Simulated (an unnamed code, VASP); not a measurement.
## One calculation of SiC3, two programs

```
CELL_PARAMETERS angstrom
3.74192 0.00000 0.00000
0.00000 3.74192 0.00000
0.00000 0.00000 3.74192
ATOMIC_POSITIONS crystal
Si 0.00000 0.00000 0.00000
C 0.00000 0.50000 0.50000
C 0.50000 0.00000 0.50000
C 0.50000 0.50000 0.00000
```

Change from the starting cell: species swapped into the TaOs3 type (Pm-3m, No. 221).

Alike in both runs: task relaxation of cell and atoms; functional PBE; k mesh 4 × 4 × 4; occupations gaussian, width 0.1 eV; no spin polarisation.

```csv
,VASP,unnamed code
version,VASP 6.6.1,unnamed code
potentials or method,"VASP PAW PBE potentials, release 64 (Si, C), cutoff 600 eV","scalar-relativistic, plane waves, PAW"
valence electrons in the cell,16,16
```

The unnamed code gave:

* gap on the k mesh at the Fermi level, each at its own relaxed structure (eV): none
* relaxed volume (Å³/atom): 8.08
* relaxed cell length with the largest relative difference (Å): 3.185

What did VASP give for the same quantities?

gap on the k mesh at the Fermi level, each at its own relaxed structure (eV): none; relaxed volume (Å³/atom): 8.11; relaxed cell length with the largest relative difference (Å): 3.190.

A gap of «none» marks a metal or a gap that the smearing closes.

The k mesh is coarse, so the values compare programs but aren't converged. Noted on VASP's run: the volume moved by over 15 %.

Time and hardware:

- unnamed code: 5.7 s of wall time on 1 thread of an Arm Neoverse V1, started by `dft run input.yaml --threads 1 --pin off --max-ram 2048MiB --backend cpu --events-out ev --progress --plain --runs-dir out`.

Each run was timed once on a shared host, so it is rough. The unnamed code's time covers its whole relaxation, of 8 steps. The unnamed code was a development build. These times show the scale of the cost.
